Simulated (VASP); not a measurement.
# Ca4In3GeAu4 (a cell with a defect) in VASP: a series of runs

Runs on Ca4In3GeAu4 (a cell with a defect). Level: PBE. Tasks: single point.

All numbers are computed with VASP 6.6.1; they aren't measurements. Logs are shortened: lines on timing, memory, paths and dates and some standing lists are left out, and cuts for length are marked.

### 1 The cell of the first run

The cell holds a defect, 12 atoms: a = 6.912 Å, b = 4.419 Å, c = 8.185 Å, α = 90.20°, β = 91.42°, γ = 88.83°.

### 2 Single point, PBE

The input, INCAR:

```
ALGO     = Normal         # electronic algorithm
EDIFF    = 1E-6           # SCF threshold, eV
ENCUT    = 410            # plane-wave cutoff, eV
GGA      = PE             # functional
GGA_COMPAT= F            
ISIF     = 2              # what is computed and relaxed
ISMEAR   = -1             # smearing method
LASPH    = T              # aspherical terms in the spheres
LCHARG   = F              # write CHGCAR
LREAL    = F              # projectors in reciprocal space
LWAVE    = F              # write WAVECAR
NBANDS   = 80             # bands
NELM     = 120            # most SCF steps
PREC     = Accurate       # precision mode
SIGMA    = 0.1            # smearing width, eV
```

The input, KPOINTS:

```
k-points
0
Gamma
  2 3 2
```

The input, POSCAR:

```
Ca4In3GeAu4
1.0
    6.9107010000      0.0714170000     -0.0871130000
    0.0444450000      4.4185750000     -0.0074020000
   -0.0990550000     -0.0135240000      8.1843710000
In Ge Ca Au
3 1 4 4
Direct
    0.1721584858      0.2407859236      0.0739947565
    0.6525963781      0.2524444281      0.4339037443
    0.8307286985      0.7266720874      0.9233414634
    0.3295254025      0.7330617384      0.5683959182
    0.0376807940      0.2496793774      0.6671919704
    0.4891554057      0.7192918963      0.2022480400
    0.5169989074      0.2283343162      0.7997494806
    0.9838858715      0.7502779089      0.2975738523
    0.2716477354      0.2196535098      0.3930622065
    0.2184266648      0.7399606288      0.8961780924
    0.7762949896      0.2420143600      0.1103416226
    0.7397700243      0.7664149582      0.6104059297
```

Potentials or basis: VASP PAW PBE potentials, release 64 (In_d, Ge_d, Ca_sv, Au).

On the command line:

```sh
$ cat potpaw_PBE.64/In_d/POTCAR potpaw_PBE.64/Ge_d/POTCAR potpaw_PBE.64/Ca_sv/POTCAR potpaw_PBE.64/Au/POTCAR > POTCAR
$ mpirun -np 1 vasp_std > vasp.out
```

OUTCAR:

```text
EDIFF = 1E-6
   ENCUT = 410
   GGA = PE
   ISIF = 2
   ISMEAR = -1
   LASPH = T
   LREAL = F
   NELM = 120
   PREC = Accurate

 ion  position               nearest neighbor table
   1  0.172  0.241  0.074-  10 2.66  10 2.68   9 2.69  11 2.76   8 3.16   8 3.17   6 3.23   6 3.30
                             7 3.31   3 3.37   5 3.43   3 3.51
   2  0.653  0.252  0.434-  12 2.64   9 2.65  12 2.76  11 2.80   6 2.99   7 3.16   6 3.22   5 3.24
                             4 3.26   8 3.36   8 3.42   4 3.44
   3  0.831  0.727  0.923-  12 2.63  11 2.67  10 2.70  11 2.76   7 3.22   8 3.22   7 3.26   5 3.30
                             6 3.33   1 3.37   5 3.48   1 3.51
   4  0.330  0.733  0.568-   9 2.61   9 2.71  10 2.81  12 2.85   2 3.26   2 3.44
   5  0.038  0.250  0.667-   9 2.80  12 3.02  12 3.07  10 3.12  10 3.15   2 3.24   3 3.30   1 3.43
                             3 3.48
   6  0.489  0.719  0.202-  11 2.97   2 2.99   9 3.09  10 3.09   9 3.14  11 3.18   2 3.22   1 3.23
                             1 3.30   3 3.33
   7  0.517  0.228  0.800-  12 2.98  11 3.08  10 3.13  10 3.14   2 3.16   3 3.22   3 3.26  12 3.27
                             1 3.31
   8  0.984  0.750  0.298-  11 2.99   9 2.99  11 3.07  12 3.10   9 3.13   1 3.16   1 3.17   3 3.22
                             2 3.36   2 3.42
   9  0.272  0.220  0.393-   4 2.61   2 2.65   1 2.69   4 2.71   5 2.80   8 2.99   6 3.09   8 3.13
                             6 3.14
  10  0.218  0.740  0.896-   1 2.66   1 2.68   3 2.70   4 2.81   6 3.09   5 3.12   7 3.13   7 3.14
                             5 3.15
  11  0.776  0.242  0.110-   3 2.67   1 2.76   3 2.76   2 2.80   6 2.97   8 2.99   8 3.07   7 3.08
                             6 3.18
  12  0.740  0.766  0.610-   3 2.63   2 2.64   2 2.76   4 2.85   7 2.98   5 3.02   5 3.07   8 3.10
                             7 3.27

  LATTYP: Found a triclinic cell.
 ALAT       =     6.9116190125
 B/A-ratio  =     1.1842350634
 C/A-ratio  =     0.6393299044
 COS(alpha) =     0.0034489214
 COS(beta)  =     0.0204102797
 COS(gamma) =     0.0247204171

  Lattice vectors:

 A1 = (   6.9107010000,   0.0714170000,  -0.0871130000)
 A2 = (   0.0990550000,   0.0135240000,  -8.1843710000)
 A3 = (   0.0444450000,   4.4185750000,  -0.0074020000)

Analysis of symmetry for initial positions (statically):
=====================================================================
 Subroutine PRICEL returns:
 Original cell was already a primitive cell.

 Routine SETGRP: Setting up the symmetry group for a
 triclinic supercell.

 Subroutine GETGRP returns: Found  1 space group operations
 (whereof  1 operations were pure point group operations)
 out of a pool of  2 trial point group operations.

The static configuration has the point symmetry C_1 .

Analysis of symmetry for dynamics (positions and initial velocities):
=====================================================================
 Subroutine PRICEL returns:
 Original cell was already a primitive cell.

 Routine SETGRP: Setting up the symmetry group for a
 triclinic supercell.

 Subroutine GETGRP returns: Found  1 space group operations
 (whereof  1 operations were pure point group operations)
 out of a pool of  2 trial point group operations.

The dynamic configuration has the point symmetry C_1 .

 Subroutine INISYM returns: Found  1 space group operations
 (whereof  1 operations are pure point group operations),
 and found     1 'primitive' translations

----------------------------------------------------------------------------------------

                                     Primitive cell

  volume of cell :     249.8488

  direct lattice vectors                    reciprocal lattice vectors
     6.910701000  0.071417000 -0.087113000     0.144740188 -0.001452964  0.001749382
     0.044445000  4.418575000 -0.007402000    -0.002334713  0.226341372  0.000345754
    -0.099055000 -0.013524000  8.184371000     0.001538477  0.000189240  0.122203032

  length of vectors
     6.911619013  4.418804723  8.184981580     0.144758051  0.226353677  0.122212863

  position of ions in fractional coordinates (direct lattice)
     0.172158486  0.240785924  0.073994756
     0.652596378  0.252444428  0.433903744
     0.830728699  0.726672087  0.923341463
     0.329525403  0.733061738  0.568395918
     0.037680794  0.249679377  0.667191970
     0.489155406  0.719291896  0.202248040
     0.516998907  0.228334316  0.799749481
     0.983885872  0.750277909  0.297573852
     0.271647735  0.219653510  0.393062206
     0.218426665  0.739960629  0.896178092
     0.776294990  0.242014360  0.110341623
     0.739770024  0.766414958  0.610405930

  ion indices of the primitive-cell ions
   primitive index   ion index
                 1           1
                 2           2
                 3           3
                 4           4
                 5           5
                 6           6
                 7           7
                 8           8
                 9           9
                10          10
                11          11
                12          12

----------------------------------------------------------------------------------------

 KPOINTS: k-points

Automatic generation of k-mesh.
 Grid dimensions read from file:
 generate k-points for:    2    3    2

 Generating k-lattice:

  Cartesian coordinates                     Fractional coordinates (reciprocal lattice)
     0.072370094 -0.000726482  0.000874691     0.500000000  0.000000000 -0.000000000
    -0.000778238  0.075447124  0.000115251    -0.000000000  0.333333333 -0.000000000
     0.000769239  0.000094620  0.061101516     0.000000000 -0.000000000  0.500000000

  Length of vectors
     0.072379026  0.075451226  0.061106431

  Shift w.r.t. Gamma in fractional coordinates (k-lattice)
     0.000000000  0.000000000  0.000000000

 Subroutine IBZKPT returns following result:
 ===========================================

 Found      8 irreducible k-points:

 Following reciprocal coordinates:
            Coordinates               Weight
  0.000000  0.000000  0.000000      1.000000
  0.500000  0.000000  0.000000      1.000000
  0.000000  0.333333  0.000000      2.000000
  0.500000  0.333333 -0.000000      2.000000
  0.000000  0.000000  0.500000      1.000000
  0.500000  0.000000  0.500000      1.000000
  0.000000  0.333333  0.500000      2.000000
  0.500000  0.333333  0.500000      2.000000
   k-points           NKPTS =      8   k-points in BZ     NKDIM =      8   number of bands    NBANDS=     80
   number of dos      NEDOS =    301   number of ions     NIONS =     12
   total plane-waves  NPLWV =  77760
   dimension x,y,z NGX =    48 NGY =   30 NGZ =   54
   dimension x,y,z NGXF=    96 NGYF=   60 NGZF=  108
   ions per type =               3   1   4   4
   NGX,Y,Z   is equivalent  to a cutoff of  11.55, 11.29, 10.97 a.u.
   NGXF,Y,Z  is equivalent  to a cutoff of  23.09, 22.57, 21.94 a.u.
 SYSTEM =  unknown system
   PREC   = accura    normal or accurate (medium, high low for compatibility)
   ISTART =      0    job   : 0-new  1-cont  2-samecut
   ICHARG =      2    charge: 1-file 2-atom 10-const
   ISPIN  =      1    spin polarized calculation?
   LNONCOLLINEAR =      F non collinear calculations
   LSORBIT =      F    spin-orbit coupling
   LASPH  =      T    aspherical Exc in radial PAW
   ENCUT  =  410.0 eV  30.13 Ry    5.49 a.u.  11.41  7.30 13.51*2*pi/ulx,y,z
   NELM   =    120;   NELMIN=  2; NELMDL= -5     # of ELM steps
   EDIFF  = 0.1E-05   stopping-criterion for ELM
   LREAL  =      F    real-space projection
   EDIFFG = 0.1E-04   stopping-criterion for IOM
   NSW    =      0    number of steps for IOM
   IBRION =     -1    ionic relax: 0-MD 1-quasi-New 2-CG
   NFREE  =      0    steps in history (QN), initial steepest desc. (CG)
   ISIF   =      2    stress and relaxation
   ISYM   =      2    0-nonsym 1-usesym 2-fastsym
   POTIM  = 0.5000    time-step for ionic-motion
   TEBEG  =    0.0;   TEEND  =   0.0 temperature during run
   PSTRESS=    0.0 pullay stress
   NELECT =     137.0000    total number of electrons
   NUPDOWN=      -1.0000    fix difference up-down
   EMIN   =  10.00;   EMAX   =-10.00  energy-range for DOS
   EFERMI =   0.00;   METHOD = LEGACY
   ISMEAR =    -1;   SIGMA  =   0.10  broadening in eV -4-tet -1-fermi 0-gaus
   EFERMI_NEDOS =   21; number of points for ismear=-14 and -15
   IALGO  =     38    algorithm
   IMIX   =      4    mixing-type and parameters
     AMIX     =   0.40;   BMIX     =  1.00
     AMIX_MAG =   1.60;   BMIX_MAG =  1.00
  volume/ion in A,a.u.               =      20.82       140.51
  Fermi-wavevector in a.u.,A,eV,Ry     =   1.339952  2.532142 24.428876  1.795472
  Thomas-Fermi vector in A             =   2.468303
   LORBIT       =      0    0 simple, 1 ext, 2 COOP (PROOUT), +10 PAW based schemes
   GGA     = PE    functional components
   LHFCALC =     F    Hartree Fock is set to
   AEXX    =    0.0000 exact exchange contribution
   IVDW    =     0    specifies the selected vdW correction
   LEPSILON=     F    determine dielectric tensor
   LRPA    =     F    only Hartree local field effects (RPA)
 non-spin polarized calculation
  energy-cutoff  :      410.00
  volume of cell :      249.85
 maximum number of plane-waves:      4732
 NGX is ok and might be reduce to    48
   NGX = 23   NGY = 15   NGZ = 27

 number of electron     137.0000034 magnetization

 Free energy of the ion-electron system (eV)
  ---------------------------------------------------
  ext. energy  EPLUGINS =         0.00000000
  ---------------------------------------------------
  free energy    TOTEN  =       -39.14539054 eV

  energy without entropy =      -38.96272744  energy(sigma->0) =      -39.05405899

 E-fermi :   7.5366     XC(G=0): -10.9352

 val. band max:        7.5312275371   @ k =   0.0000   0.3333   0.5000
 cond. band min:       7.6484394094   @ k =   0.5000   0.0000   0.0000
 fundamental gap:      0.1172118724
 Fermi energy:         7.5365683565

 k-point     1 :       0.0000    0.0000    0.0000
  band No.  band energies     occupation
      1     -33.4864      2.00000
      2     -33.3914      2.00000
      3     -33.3418      2.00000
      4     -33.2979      2.00000
      5     -16.9973      2.00000
      6     -16.9910      2.00000
[... 72 lines left out ...]
     79      10.7089      0.00000
     80      10.8040      0.00000

 k-point     2 :       0.5000    0.0000    0.0000
  band No.  band energies     occupation
      1     -33.4862      2.00000
      2     -33.3897      2.00000
      3     -33.3435      2.00000
      4     -33.2982      2.00000
      5     -16.9973      2.00000
      6     -16.9908      2.00000
[... 72 lines left out ...]
     79      10.2725      0.00000
     80      10.4254      0.00000
[... 413 lines left out ...]
     79      10.8198      0.00000
     80      11.0528      0.00000

 k-point     8 :       0.5000    0.3333    0.5000
  band No.  band energies     occupation
      1     -33.4854      2.00000
      2     -33.3889      2.00000
      3     -33.3424      2.00000
      4     -33.2977      2.00000
      5     -16.9970      2.00000
      6     -16.9907      2.00000
[... 72 lines left out ...]
     79      10.8291      0.00000
     80      11.0088      0.00000

------------------------ aborting loop because EDIFF is reached ----------------------------------------

  FORCE on cell =-STRESS in cart. coord.  units (eV):
  Direction    XX          YY          ZZ          XY          YZ          ZX
  --------------------------------------------------------------------------------------
  -------------------------------------------------------------------------------------
  Total       21.2363358     18.8949853     16.9370540     -0.7603967     -1.3473522     -0.4283312
  in kB      136.1798847    121.1657671    108.6103591     -4.8761113     -8.6400151     -2.7467117
  external PRESSURE =     121.9853370 kB  Pullay stress =       0.0000000 kB

 VOLUME and BASIS-vectors are now :
 -----------------------------------------------------------------------------
  energy-cutoff  :      410.00
  volume of cell :      249.85
      direct lattice vectors                 reciprocal lattice vectors
     6.910701000  0.071417000 -0.087113000     0.144740188 -0.001452964  0.001749382
     0.044445000  4.418575000 -0.007402000    -0.002334713  0.226341372  0.000345754
    -0.099055000 -0.013524000  8.184371000     0.001538477  0.000189240  0.122203032

 POSITION                                       TOTAL-FORCE (eV/Angst)
 -----------------------------------------------------------------------------------
      1.19311      1.07522      0.58882         0.248710     -0.041044     -0.430322
      4.47814      1.15618      3.49251         1.310488      0.154579     -0.174486
      5.68175      3.25770      7.47922        -0.417171      0.371583      0.396748
      2.25353      3.25494      4.61783        -0.031843     -0.182740      0.248460
      0.20541      1.09690      5.45542        -0.551723     -0.117630      0.675511
      3.39234      3.21044      1.60734        -0.183805      0.560955     -0.349045
      3.50375      1.03502      6.49872        -0.139283      0.236646      0.114724
      6.80321      3.38140      2.34419        -0.005830     -0.222767      0.567416
      1.84810      0.98464      3.19168        -0.139383      0.314199      0.146597
      1.45360      3.27305      7.31015         1.011425     -0.010868     -0.789391
      5.36457      1.12331      0.83366        -0.618851     -0.413167      0.161533
      5.08593      3.43104      4.92567        -0.482734     -0.649746     -0.567744
 -----------------------------------------------------------------------------------
    total drift:                               -0.001116     -0.000195      0.001276

  FREE ENERGIE OF THE ION-ELECTRON SYSTEM (eV)
  ---------------------------------------------------
  free  energy   TOTEN  =       -39.1453905371 eV

  energy  without entropy=      -38.9627274400  energy(sigma->0) =      -39.05405899
```

It took 2.4 min on 1 thread of Intel Xeon (Emerald Rapids), shared host; peak memory 0.32 GiB.

Results:

```
Free energy            : -39.1454 eV
Pressure               : 12.2 GPa
Largest force          : 1.331 eV/Å
Band gap on the k mesh : zero (an odd number of electrons rules out a gap without spin polarisation)
```

Forces in eV/Å, atoms in the order of the input:
```
In   0.249 -0.041 -0.430
In   1.310  0.155 -0.174
In  -0.417  0.372  0.397
Ge  -0.032 -0.183  0.248
Ca  -0.552 -0.118  0.676
Ca  -0.184  0.561 -0.349
Ca  -0.139  0.237  0.115
Ca  -0.006 -0.223  0.567
Au  -0.139  0.314  0.147
Au   1.011 -0.011 -0.789
Au  -0.619 -0.413  0.162
Au  -0.483 -0.650 -0.568
```

Stress tensor (GPa, compression positive):
```
13.62 -0.49 -0.27
-0.49 12.12 -0.86
-0.27 -0.86 10.86
```

Caveat: the k points lie up to 0.47 Å⁻¹ apart, too coarse for converged energies and pressures of a metal; spin-orbit coupling is left out, which moves the levels of the heavy elements.

[end of part 1 of 2]

The gap in the log of VASP goes by the Fermi energy; the results here count the filled bands.